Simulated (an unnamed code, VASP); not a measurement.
Se in VASP and in the unnamed code

The input INCAR:

```
PREC = Accurate ; ENCUT = 520
EDIFF = 1E-7 ; ISMEAR = 0
SIGMA = 0.15 ; LREAL = F
LASPH = T ; NELM = 100
ALGO = Normal ; ISIF = 2
LWAVE = F ; LCHARG = F
GGA = PS ; NBANDS = 9
```

Contents of KPOINTS:

```
regular mesh
0
Gamma
  20 20 20
```

File POSCAR:

```
Se
1.0
   -1.7034486149      1.7034486149      1.7886210456
    1.7034486149     -1.7034486149      1.7886210456
    1.7034486149      1.7034486149     -1.7886210456
Se
1
Direct
    0.0000000000      0.0000000000      0.0000000000
```

Input for the unnamed code:

```yaml
crystal:
  lattice:
    - [-1.7034486149, 1.7034486149, 1.7886210456]
    - [1.7034486149, -1.7034486149, 1.7886210456]
    - [1.7034486149, 1.7034486149, -1.7886210456]
  atoms:
    - { symbol: Se, position: [0.0, 0.0, 0.0] }
basis:
  ecutwfc: 420
kpoints:
  mp_grid: { grid: [20, 20, 20] }
hamiltonian:
  xc: pbesol
scf:
  occupations: { method: gaussian, width: 0.15 }
output:
  forces: true
  stress: true
  eigenvalues: true
```

Change from the starting cell: strain +0.000 along x and y, +0.050 along z, atoms carried along.

Alike in both runs: task single point; functional PBEsol; k mesh 20 × 20 × 20; occupations gaussian, width 0.15 eV; no spin polarisation.

|  | VASP | unnamed code |
| --- | --- | --- |
| version | VASP 6.6.1 | unnamed code |
| potentials or method | VASP PAW PBE potentials, release 64 (Se) | scalar-relativistic, plane waves, PAW |
| plane-wave cutoff (eV) | 520 | 420 |
| valence electrons in the cell | 6 | 16 |

|  | VASP | unnamed code | unnamed code less VASP |
| --- | --- | --- | --- |
| gap on the k mesh at the Fermi level (eV) | none | none | - |
| pressure (GPa) | -5.3 | -5.3 | -0.07 |
| traceless stress, the component that is largest in VASP (GPa) | -2.33 | -2.33 | -0.001 |

VASP's potentials were made for PBE, not for PBEsol. A gap of «none» marks a metal or a gap that the smearing closes. With one functional, cell and mesh, what is left measures potentials, basis and numerics. VASP's potentials hold 6 valence electrons a cell and the unnamed code's 16, so a difference there can come from the potentials and not from the codes.

Time and hardware:

|  | VASP | unnamed code |
| --- | --- | --- |
| wall time | not given | 10 s |
| run on | 1 core | 1 thread |
| processor | Intel Xeon 6975P-C (Granite Rapids) | not recorded |
| launch command | `mpirun -np 1 vasp_std > vasp.out` | `dft run input.yaml --threads 1 --pin off --max-ram 1228MiB --backend cpu --events-out ev --progress --plain --runs-dir out` |

Each time is that of a single run on a host shared with other jobs, which can slow it. A run may also have computed things that aren't shown. The unnamed code was a development build. These times show the scale of the cost.
